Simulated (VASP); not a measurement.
Runs of VASP 6.6.1 on MnS. The structure is that of space group F-43m (No. 216), or close to it. The cells are those of the table. 

```csv
cell,gap on the mesh (eV),pressure (GPa),moment (μB)
"a = 3.785 Å, angles 60.0°, 2 atoms",none,2.1,4.31
"a = 3.864 Å, angles 60.0°, 2 atoms",none,0.1,(a)
"a = 3.902 Å, angles 60.0°, 2 atoms",none,-0.7,(b)
"a = 3.825 Å, angles 60.0°, 2 atoms",none,0.9,4.45
```

Alike in all rows: task single point; level PBEsol; potentials or basis VASP PAW PBE potentials, release 64 (Mn_pv, S); spin collinear, ferromagnetic start; k mesh 14 × 14 × 14; cutoff (eV) 520; smearing gaussian 0.1 eV.

**Question.** Fill in the values left out.

**Answer.** (a) 4.61; (b) 4.74.

Caveats: the PAW data sets were made with another functional, which shifts forces and pressure a little; a cell with one magnetic atom can't hold antiferromagnetic order, which such compounds often take; semilocal functionals often make such compounds metallic where correlation or magnetic order opens a gap, which also shifts bond lengths.

A gap of «none» marks levels without a gap at the run's occupations.

Time and hardware: 4 timed runs behind this (PBEsol single point; inputs of 2 atoms) took 2.6 to 3 min of wall time each, on one MPI rank of Intel Xeon Platinum 8259CL (Skylake/Cascade Lake). Launch command: `mpirun -np 1 vasp_std > vasp.out`. The hosts were shared, so the times are rough.
